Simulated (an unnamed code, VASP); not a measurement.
## InAuC4N4: VASP beside the unnamed code

INCAR

```
ALGO     = Normal         # electronic algorithm
EDIFF    = 1E-6           # SCF threshold, eV
EDIFFG   = -0.04          # ionic threshold
ENCUT    = 600            # plane-wave cutoff, eV
GGA      = PE             # functional
IBRION   = 2              # ionic algorithm
ISIF     = 3              # what is computed and relaxed
ISMEAR   = 0              # smearing method
LASPH    = True           # aspherical terms in the spheres
LCHARG   = False          # write CHGCAR
LREAL    = False          # projectors in reciprocal space
LWAVE    = False          # write WAVECAR
NELM     = 60             # most SCF steps
NSW      = 90             # ionic steps
PREC     = Accurate       # precision mode
SIGMA    = 0.1            # smearing width, eV
```

The input KPOINTS:

```
k-points
0
Gamma
  4 4 4
```

Contents of POSCAR:

```
InAuC4N4
1.0
    5.9796167400      0.0000000000      0.0000000000
    0.0000000000      5.9796167400      0.0000000000
    0.0000000000      0.0000000000      5.9796167400
In C Au N
1 4 1 4
Direct
    0.0000000000      0.0000000000      0.0000000000
    0.1932026600      0.1932026600      0.1932026600
    0.1932026600      0.8067973400      0.8067973400
    0.8067973400      0.1932026600      0.8067973400
    0.8067973400      0.8067973400      0.1932026600
    0.5000000000      0.5000000000      0.5000000000
    0.3061697400      0.3061697400      0.3061697400
    0.3061697400      0.6938302600      0.6938302600
    0.6938302600      0.3061697400      0.6938302600
    0.6938302600      0.6938302600      0.3061697400
```

Input for the unnamed code:

```yaml
crystal:
  lattice:
    - [5.97961674, 0.0, 0.0]
    - [0.0, 5.97961674, 0.0]
    - [0.0, 0.0, 5.97961674]
  atoms:
    - { symbol: In, position: [0.0, 0.0, 0.0] }
    - { symbol: C, position: [0.19320266, 0.19320266, 0.19320266] }
    - { symbol: C, position: [0.19320266, 0.80679734, 0.80679734] }
    - { symbol: C, position: [0.80679734, 0.19320266, 0.80679734] }
    - { symbol: C, position: [0.80679734, 0.80679734, 0.19320266] }
    - { symbol: Au, position: [0.5, 0.5, 0.5] }
    - { symbol: "N", position: [0.30616974, 0.30616974, 0.30616974] }
    - { symbol: "N", position: [0.30616974, 0.69383026, 0.69383026] }
    - { symbol: "N", position: [0.69383026, 0.30616974, 0.69383026] }
    - { symbol: "N", position: [0.69383026, 0.69383026, 0.30616974] }
basis:
  ecutwfc: 420
kpoints:
  mp_grid: { grid: [4, 4, 4] }
hamiltonian:
  xc: pbe
scf:
  occupations: { method: gaussian, width: 0.1 }
  lower_state_search: "off"
output:
  forces: true
  stress: true
  eigenvalues: true
relax:
  adjacent_minimum: "off"
  f_tol: 0.04
  max_steps: 70
  cell: { stress_tol: 0.4 }
```

Alike in both runs: task relaxation of cell and atoms; functional PBE; k mesh 4 × 4 × 4; occupations gaussian, width 0.1 eV; no spin polarisation.

|  | VASP | unnamed code |
| --- | --- | --- |
| version | VASP 6.6.1 | unnamed code |
| potentials or method | VASP PAW PBE potentials, release 64 (In_d, C, Au, N), cutoff 600 eV | scalar-relativistic, plane waves, PAW |
| valence electrons in the cell | 60 | 68 |

|  | VASP | unnamed code | unnamed code less VASP |
| --- | --- | --- | --- |
| gap on the k mesh at the Fermi level, each at its own relaxed structure (eV) | 3.68 | 3.69 | +0.012 |
| relaxed volume (Å³/atom) | 25.74 | 25.82 | +0.074 |
| relaxed cell length with the largest relative difference (Å) | 6.361 | 6.367 | +0.0061 |

VASP's potentials hold 60 valence electrons a cell and the unnamed code's 68, so a difference there can come from the potentials and not from the codes.

Spin-orbit coupling is off throughout. Noted on VASP's run: the standard files for N, O and F lose accuracy on very short bonds; the volume moved by over 15 %.

How long it took:

|  | VASP | unnamed code |
| --- | --- | --- |
| wall time | not given | 133 s |
| run on | 1 core | 1 thread |
| processor | Intel Xeon 6975P-C (Granite Rapids) | Arm Neoverse N1 |
| launch command | `mpirun -np 1 vasp_std > vasp.out` | `dft run input.yaml --threads 1 --pin off --max-ram 2560MiB --backend cpu --events-out ev --progress --plain --runs-dir out` |

Each run was timed once on a shared host, so it is rough. The unnamed code's time covers its whole relaxation, of 7 steps. The unnamed code was a development build. These times show the scale of the cost.
